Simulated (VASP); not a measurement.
# CuSi16 (a cell with a defect) in VASP: further runs, part 2 of 2

VASP 6.6.1. The steps go on from the part before.

## (3) Single point, PBE+D3(BJ)

File INCAR:

```
SYSTEM = CuSi16
PREC     = Accurate       ! precision mode
ENCUT    = 520            ! plane-wave cutoff, eV
EDIFF    = 1E-7           ! SCF threshold, eV
ISMEAR   = 0              ! smearing method
SIGMA    = 0.05           ! smearing width, eV
LREAL    = Auto         
LASPH    = .True.         ! aspherical terms in the spheres
NELM     = 100            ! most SCF steps
ALGO     = Normal         ! electronic algorithm
ISIF     = 2              ! what is computed and relaxed
LWAVE    = .False.        ! write WAVECAR
LCHARG   = .False.        ! write CHGCAR
GGA      = PE             ! functional
IVDW     = 12             ! dispersion correction
NBANDS   = 52             ! bands
NELECT   = 74.0
```

File KPOINTS:

```
regular mesh
0
Gamma
  2 2 2
  0 0 0
```

File POSCAR:

```
CuSi16
1.0
    0.0000000000      5.4300000000      5.4300000000
    5.4300000000      0.0000000000      5.4300000000
    5.4300000000      5.4300000000      0.0000000000
Si Cu
16 1
Direct
   -0.0075872158      0.0129158414     -0.0020571748
    0.1254393054      0.1175353281      0.1325796872
    0.0125407343     -0.0384820756      0.5131645419
    0.1242135863      0.1171025347      0.6254371782
   -0.0040760444      0.5057739138      0.0033889633
    0.1229572882      0.6383984855      0.1194731135
   -0.0062905835      0.5046026397      0.4953610499
    0.1368867256      0.5901460048      0.6351602225
    0.4976949348      0.0130331378     -0.0014571407
    0.6204985573      0.1389212343      0.1217768766
    0.4965499700      0.0133831475      0.4937895429
    0.6328552692      0.1171937202      0.6260309782
    0.4958513438      0.5122233465     -0.0024293160
    0.6199817189      0.6386427164      0.1200094776
    0.5052925108      0.5050815048      0.4961730270
    0.6183330437      0.6390045277      0.6246546086
    0.8896982854      0.3323914324      0.3859402641
```

Potentials or basis: VASP PAW PBE potentials, release 64 (Si, Cu).

Started as:

```
$ cat potpaw_PBE.64/Si/POTCAR potpaw_PBE.64/Cu/POTCAR > POTCAR
$ mpirun -np 1 vasp_std > vasp.out
```

OUTCAR:

```text
SYSTEM = CuSi16
   PREC = Accurate
   ENCUT = 520
   EDIFF = 1E-7
   ISMEAR = 0
   LREAL = Auto
   LASPH = .True.
   NELM = 100
   ISIF = 2
   GGA = PE
   IVDW = 12
   NELECT = 74.0
 IVDW          = 12

 ion  position               nearest neighbor table
   1  0.992  0.013  0.998-  10 2.33   2 2.34   4 2.34   6 2.35
   2  0.125  0.118  0.133-   9 2.34   1 2.34   3 2.39   5 2.43  17 2.55
   3  0.013  0.962  0.513-  17 2.33   8 2.33   4 2.39  12 2.39   2 2.39
   4  0.124  0.117  0.625-  11 2.34   1 2.34   3 2.39   7 2.43  17 2.58
   5  0.996  0.506  0.003-   8 2.32   6 2.36  14 2.36  17 2.42   2 2.43
   6  0.123  0.638  0.119-  13 2.34   1 2.35   5 2.36   7 2.36  17 2.94
   7  0.994  0.505  0.495-   8 2.32  16 2.36   6 2.36   4 2.43  17 2.44
   8  0.137  0.590  0.635-   5 2.32  15 2.32   7 2.32   3 2.33
   9  0.498  0.013  0.999-  10 2.33   2 2.34  12 2.34  14 2.35
  10  0.620  0.139  0.122-   1 2.33   9 2.33  11 2.33  13 2.34
  11  0.497  0.013  0.494-  10 2.33   4 2.34  12 2.34  16 2.35
  12  0.633  0.117  0.626-  11 2.34   9 2.34   3 2.39  15 2.43  17 2.57
  13  0.496  0.512  0.998-   6 2.34  16 2.34  14 2.34  10 2.34
  14  0.620  0.639  0.120-  13 2.34   9 2.35   5 2.36  15 2.36  17 2.92
  15  0.505  0.505  0.496-   8 2.32  16 2.36  14 2.36  17 2.43  12 2.43
[... 213 lines left out ...]
      4      -3.4743      2.00000
      5      -3.4698      2.00000
      6      -2.0438      2.00000
[... 405 lines left out ...]
     48      10.4987      0.00000
     49      10.5101      0.00000
 [bands above 49 left out]

------------------------ aborting loop because EDIFF is reached ----------------------------------------

 Edisp (eV)   -5.66936

 E8    (eV) :    -2.3513

  FORCE on cell =-STRESS in cart. coord.  units (eV):
  Direction    XX          YY          ZZ          XY          YZ          ZX
  --------------------------------------------------------------------------------------
  -------------------------------------------------------------------------------------
  Total      -7.65566    -7.79443    -7.75338    -0.25119    -0.25958     0.19666
  in kB     -38.30572   -39.00008   -38.79468    -1.25684    -1.29881     0.98401
  external pressure =      -38.70 kB  Pullay stress =        0.00 kB

 VOLUME and BASIS-vectors are now :
 -----------------------------------------------------------------------------
  energy-cutoff  :      520.00
  volume of cell :      320.21
      direct lattice vectors                 reciprocal lattice vectors
     0.000000000  5.430000000  5.430000000    -0.092081031  0.092081031  0.092081031
     5.430000000  0.000000000  5.430000000     0.092081031 -0.092081031  0.092081031
     5.430000000  5.430000000  0.000000000     0.092081031  0.092081031 -0.092081031

 POSITION                                       TOTAL-FORCE (eV/Angst)
 -----------------------------------------------------------------------------------
      5.48896     10.80763      5.45893        -0.004687     -0.005865      0.009734
      1.35812      1.40104      1.31935        -0.002858      0.018956     -0.020602
      8.00753      2.85458      5.28914        -0.012181      0.002399      0.005000
      4.03199      4.07060      1.31035         0.003367     -0.000461     -0.009928
      2.76475      5.42627      8.15422        -0.008803     -0.005588      0.007742
      4.11524      1.31640      4.13416         0.008828     -0.004179     -0.001874
[... 9 lines left out ...]
      6.86167      6.74942      6.82734        -0.008960     -0.000503     -0.007506
      3.90054      6.92672      6.63595         0.019201     -0.001580      0.003553
 -----------------------------------------------------------------------------------
    total drift:                               -0.005135     -0.001251      0.001891

  FREE ENERGIE OF THE ION-ELECTRON SYSTEM (eV)
  ---------------------------------------------------
  free  energy   TOTEN  =       -99.8900455019 eV

  energy  without entropy=      -99.8900454635  energy(sigma->0) =      -99.89004548
```

OSZICAR:

```text
N       E                     dE             d eps       ncg     rms          rms(c)
DAV:   1     0.327132122940E+03    0.32713E+03   -0.27624E+04   832   0.123E+03
DAV:   2    -0.551529240168E+02   -0.38229E+03   -0.35775E+03   852   0.241E+02
DAV:   3    -0.961231169003E+02   -0.40970E+02   -0.38568E+02  1128   0.797E+01
DAV:   4    -0.979810423464E+02   -0.18579E+01   -0.18277E+01  1088   0.169E+01
[... 14 lines left out ...]
DAV:  19    -0.942206823318E+02   -0.19753E-05   -0.25668E-05  1280   0.441E-02    0.487E-03
DAV:  20    -0.942206828357E+02   -0.50389E-06   -0.59466E-07  1124   0.107E-02    0.514E-03
DAV:  21    -0.942206821122E+02    0.72347E-06   -0.73371E-07  1128   0.222E-02    0.224E-03
DAV:  22    -0.942206819666E+02    0.14562E-06   -0.20948E-07   752   0.797E-03    0.791E-04
DAV:  23    -0.942206819991E+02   -0.32534E-07   -0.17140E-07   720   0.163E-03
   1 F= -.99890046E+02 E0= -.99890045E+02  d E =-.383118E-07
```

Wall time 7.4 min (1 thread of Intel Xeon 8259CL, shared host); peak memory 0.49 GiB.

What came out:

| Quantity | Value |
| --- | --- |
| Free energy | -99.8900 eV |
| Largest force | 0.028 eV/Å |
| Dispersion energy per atom | -0.333 eV |

Forces on the atoms (eV/Å):
```
Si  -0.005 -0.006  0.010
Si  -0.003  0.019 -0.021
Si  -0.012  0.002  0.005
Si   0.003  0.000 -0.010
Si  -0.009 -0.006  0.008
Si   0.009 -0.004 -0.002
Si  -0.003  0.011  0.012
Si   0.004 -0.002  0.004
Si  -0.004 -0.015  0.013
Si  -0.006  0.007 -0.013
Si   0.006  0.000  0.008
Si   0.005  0.007 -0.002
Si   0.003 -0.002  0.007
Si   0.005  0.004 -0.008
Si  -0.004 -0.011 -0.007
Si  -0.009 -0.001 -0.008
Cu   0.019 -0.002  0.004
```

Caveat: the k points lie up to 0.50 Å⁻¹ apart; the cell carries a net charge on a neutralising background, which shifts energy and pressure; the cell is charged against a uniform background, so pressure and absolute levels hang on convention.

## (4) Single point, PBE+D3(BJ)

File INCAR:

```
SYSTEM = CuSi16
PREC = Accurate
ENCUT = 520
EDIFF = 1E-7
ISMEAR = 0
SIGMA = 0.05
LREAL = Auto
LASPH = .True.
NELM = 60
ALGO = Normal
ISIF = 2
LWAVE = .False.
LCHARG = .False.
GGA = PE
IVDW = 12
NBANDS = 52
NELECT = 74.0
```

File KPOINTS:

```
Automatic mesh
0
Gamma
  2 2 2
  0 0 0
```

File POSCAR:

```
CuSi16
1.0
    0.0000000000      5.4300000000      5.4300000000
    5.4300000000      0.0000000000      5.4300000000
    5.4300000000      5.4300000000      0.0000000000
Si Cu
16 1
Direct
    0.0061176796     -0.0149202578      0.0055885820
    0.1294871087      0.1111631676      0.1291721915
    0.0061279926     -0.0145852670      0.5020423573
    0.1202928177      0.1190268877      0.6300500921
    0.0049498158      0.4846074586      0.0049457643
    0.1279590239      0.6105256906      0.1280689687
   -0.0080302026      0.5073366483      0.5002869245
    0.1281376611      0.6108465009      0.6329932781
    0.5023738490     -0.0147346225      0.0057320442
    0.6305627993      0.1191064457      0.1194106814
    0.4885010129      0.0352759669      0.4877361878
    0.6304719153      0.1192210866      0.6301625230
    0.5001242173      0.5072115101     -0.0076523941
    0.6330113260      0.6107177716      0.1282684162
    0.5004021179      0.5073789134      0.5005161142
    0.6120390424      0.6637988950      0.6127119705
    0.7361921731      0.2929551565      0.7348708103
```

Started as:

```
$ cat potpaw_PBE.64/Si/POTCAR potpaw_PBE.64/Cu/POTCAR > POTCAR
$ mpirun -np 1 vasp_std > vasp.out
```

Run time: 7.4 min. Hardware: 1 thread of Intel Xeon 8259CL, shared host; peak memory 0.49 GiB.

Results (log left out):

```
Free energy                : -99.8897 eV
Largest force              : 0.019 eV/Å
Dispersion energy per atom : -0.333 eV
```

Forces on the atoms (eV/Å):
```
Si   0.003  0.018  0.002
Si   0.002 -0.009  0.001
Si  -0.001  0.014 -0.004
Si  -0.003 -0.012  0.010
Si   0.006  0.001  0.009
Si   0.002 -0.012 -0.004
Si   0.009  0.008  0.003
Si  -0.002 -0.007 -0.003
Si   0.000  0.011 -0.002
Si   0.013 -0.007 -0.007
Si  -0.010  0.014 -0.006
Si  -0.005 -0.015 -0.003
Si  -0.011  0.005  0.007
Si   0.001 -0.006  0.001
Si   0.011  0.002  0.008
Si  -0.010 -0.016 -0.001
Cu  -0.006  0.013 -0.011
```

Levels at points of the mesh, in eV from the Fermi level:
| k point | band 33 | band 34 | band 35 | band 36 | band 37 | band 38 | band 39 | band 40 | band 41 | band 42 |
| --- | --- | --- | --- | --- | --- | --- | --- | --- | --- | --- |
| (0.00, 0.00, 0.00) | -0.89 | -0.89 | -0.64 | -0.19 | -0.18 | 0.18 | 0.61 | 0.61 | 0.63 | 0.65 |
| (0.50, 0.00, 0.00) | -2.00 | -0.89 | -0.84 | -0.76 | -0.68 | 0.59 | 1.09 | 1.28 | 1.33 | 1.50 |
| (0.00, 0.50, 0.00) | -2.00 | -0.92 | -0.91 | -0.73 | -0.72 | 0.42 | 1.26 | 1.34 | 1.34 | 1.44 |
| (0.00, 0.00, 0.50) | -2.00 | -0.89 | -0.84 | -0.76 | -0.67 | 0.59 | 1.09 | 1.29 | 1.33 | 1.50 |
| (0.50, 0.50, 0.50) | -2.01 | -0.89 | -0.84 | -0.76 | -0.67 | 0.59 | 1.09 | 1.28 | 1.33 | 1.50 |
| (0.50, 0.50, 0.00) | -1.82 | -1.52 | -1.43 | -1.41 | -0.96 | 0.67 | 1.06 | 2.02 | 2.07 | 2.14 |
| (0.00, 0.50, 0.50) | -1.83 | -1.52 | -1.43 | -1.40 | -0.96 | 0.67 | 1.06 | 2.02 | 2.07 | 2.14 |
| (0.50, 0.00, 0.50) | -1.82 | -1.52 | -1.43 | -1.41 | -0.96 | 0.67 | 1.06 | 2.02 | 2.07 | 2.14 |

Caveat: the k points lie up to 0.50 Å⁻¹ apart; the cell carries a net charge on a neutralising background, which shifts energy and pressure; the cell is charged against a uniform background, so pressure and absolute levels hang on convention.

## (5) Single point, PBE+D3(BJ)

File INCAR:

```
SYSTEM = CuSi16
PREC = Accurate ; ENCUT = 520
EDIFF = 1E-6 ; ISMEAR = 0
SIGMA = 0.05 ; LREAL = Auto
LASPH = .True. ; NELM = 60
ALGO = Normal ; ISIF = 2
LWAVE = .False. ; LCHARG = .False.
GGA = PE ; IVDW = 12
NELECT = 74.0 ; NBANDS = 52
```

KPOINTS is that of step 4.

File POSCAR:

```
CuSi16
1.0
    0.0000000000      5.4300000000      5.4300000000
    5.4300000000      0.0000000000      5.4300000000
    5.4300000000      5.4300000000      0.0000000000
Si Cu
16 1
Direct
    0.0111141805     -0.0037235727     -0.0046977901
    0.1248617864      0.1160245856      0.1342794659
    0.0055728361     -0.0177177716      0.5065925414
    0.1420423573      0.1147950276      0.6221460405
   -0.0093726519      0.4899439227      0.0288255064
    0.1264402394      0.6223488950      0.1333321363
    0.0015601289      0.5069857274      0.5050264273
    0.1165315838      0.6093639963      0.6576199816
    0.4973327808     -0.0037250460     -0.0047053407
    0.6385819521      0.1360629834      0.0867944751
    0.5099927256      0.0211779926      0.4588343462
    0.6210485267      0.1147733886      0.6221363720
    0.4987286372      0.5111444751     -0.0085875691
    0.6179066298      0.6223478821      0.1333219153
    0.4864677716      0.5069729282      0.5050139963
    0.6161416206      0.6498454880      0.6178950276
    0.7878087477      0.2926227440      0.6317741252
```

Potentials or basis: VASP PAW PBE potentials, release 64 (Si, Cu).

Started as:

```
$ cat potpaw_PBE.64/Si/POTCAR potpaw_PBE.64/Cu/POTCAR > POTCAR
$ mpirun -np 1 vasp_std > vasp.out
```

OUTCAR:

```text
SYSTEM = CuSi16
   PREC = Accurate
   ENCUT = 520
   EDIFF = 1E-6
   ISMEAR = 0
   LREAL = Auto
   LASPH = .True.
   NELM = 60
   ISIF = 2
   GGA = PE
   IVDW = 12
   NELECT = 74.0
 IVDW          = 12

 ion  position               nearest neighbor table
   1  0.011  0.996  0.995-   2 2.34   4 2.34  10 2.35   6 2.35
   2  0.125  0.116  0.134-   3 2.34   9 2.34   1 2.34   5 2.35
   3  0.006  0.982  0.507-   2 2.34   8 2.34  12 2.41   4 2.41  17 2.47
   4  0.142  0.115  0.622-  11 2.32  17 2.34   1 2.34   3 2.41   7 2.46
[... 645 lines left out ...]
  Total      -7.60470    -6.97767    -6.97982     0.22792     0.66739    -0.22981
  in kB     -38.05074   -34.91336   -34.92409     1.14042     3.33936    -1.14989
  external pressure =      -35.96 kB  Pullay stress =        0.00 kB

 VOLUME and BASIS-vectors are now :
 -----------------------------------------------------------------------------
  energy-cutoff  :      520.00
  volume of cell :      320.21
      direct lattice vectors                 reciprocal lattice vectors
     0.000000000  5.430000000  5.430000000    -0.092081031  0.092081031  0.092081031
     5.430000000  0.000000000  5.430000000     0.092081031 -0.092081031  0.092081031
     5.430000000  5.430000000  0.000000000     0.092081031  0.092081031 -0.092081031

 POSITION                                       TOTAL-FORCE (eV/Angst)
 -----------------------------------------------------------------------------------
     10.81427      5.46484      5.47013        -0.004091     -0.002074     -0.000988
      1.35915      1.40714      1.30801        -0.004362      0.003067     -0.003083
      8.08459      2.78106      5.36405        -0.011245     -0.009877      0.009983
      4.00159      4.14954      1.39463         0.013036      0.000012      0.023223
      2.81692      5.53563      8.03950        -0.011851     -0.006531      0.006544
      4.10335      1.41056      4.06592         0.002983     -0.005875      0.002408
[... 9 lines left out ...]
      6.88383      6.70082      6.87431         0.011499     -0.010316      0.010546
      5.01947      7.70833      5.86674         0.039902      0.056725     -0.056813
 -----------------------------------------------------------------------------------
    total drift:                                0.006301      0.000883     -0.001878

  FREE ENERGIE OF THE ION-ELECTRON SYSTEM (eV)
  ---------------------------------------------------
  free  energy   TOTEN  =       -99.8824178404 eV

  energy  without entropy=      -99.8814467660  energy(sigma->0) =      -99.88193230
```

OSZICAR:

```text
N       E                     dE             d eps       ncg     rms          rms(c)
DAV:   1     0.329635758422E+03    0.32964E+03   -0.27585E+04   832   0.124E+03
DAV:   2    -0.543362390174E+02   -0.38397E+03   -0.35899E+03   856   0.241E+02
DAV:   3    -0.960127710696E+02   -0.41677E+02   -0.39426E+02  1128   0.804E+01
[... 12 lines left out ...]
DAV:  16    -0.942094330401E+02   -0.18936E-04   -0.58490E-04  1016   0.951E-02    0.453E-02
DAV:  17    -0.942094078183E+02    0.25222E-04   -0.62175E-05  1464   0.152E-01    0.260E-02
DAV:  18    -0.942093983166E+02    0.95017E-05   -0.40911E-05  1304   0.146E-01    0.794E-03
DAV:  19    -0.942093994968E+02   -0.11802E-05   -0.10006E-05   936   0.124E-02    0.588E-03
DAV:  20    -0.942093990328E+02    0.46397E-06   -0.27172E-06   824   0.495E-02
   1 F= -.99882418E+02 E0= -.99881932E+02  d E =-.971074E-03
```

stdout:

```text
POSCAR found type information on POSCAR SiCu
 POSCAR found :  2 types and      17 ions
 scaLAPACK will be used
 LDA part: xc-table for (Slater+PW92), standard interpolation
 POSCAR, INCAR and KPOINTS ok, starting setup
 FFT: planning ... GRIDC
 FFT: planning ... GRID_SOFT
 FFT: planning ... GRID
 WAVECAR not read
 entering main loop
 the old and the new charge density differ
 old charge density:    75.00000 new   74.00000
    0.221E+01
```

It took 6.2 min on 1 thread of Intel Xeon 8259CL, shared host; peak memory 0.49 GiB.

Results:

```yaml
Free_energy: -99.8824 eV
Largest_force: 0.090 eV/Å
Dispersion_energy_per_atom: -0.334 eV
```

Forces on the atoms (eV/Å):
```
Si  -0.004 -0.002 -0.001
Si  -0.004  0.003 -0.003
Si  -0.011 -0.010  0.010
Si   0.013  0.000  0.023
Si  -0.012 -0.007  0.007
Si   0.003 -0.006  0.002
Si  -0.022  0.003 -0.007
Si  -0.003 -0.014  0.014
Si  -0.004  0.001  0.002
Si   0.013 -0.002  0.001
Si  -0.008  0.001 -0.001
Si   0.014 -0.023  0.000
Si  -0.007  0.004 -0.004
Si   0.003 -0.002  0.006
Si  -0.022  0.007 -0.003
Si   0.011 -0.010  0.011
Cu   0.040  0.057 -0.057
```

Caveat: the k points lie up to 0.50 Å⁻¹ apart; the cell carries a net charge on a neutralising background, which shifts energy and pressure; the cell is charged against a uniform background, so pressure and absolute levels hang on convention.
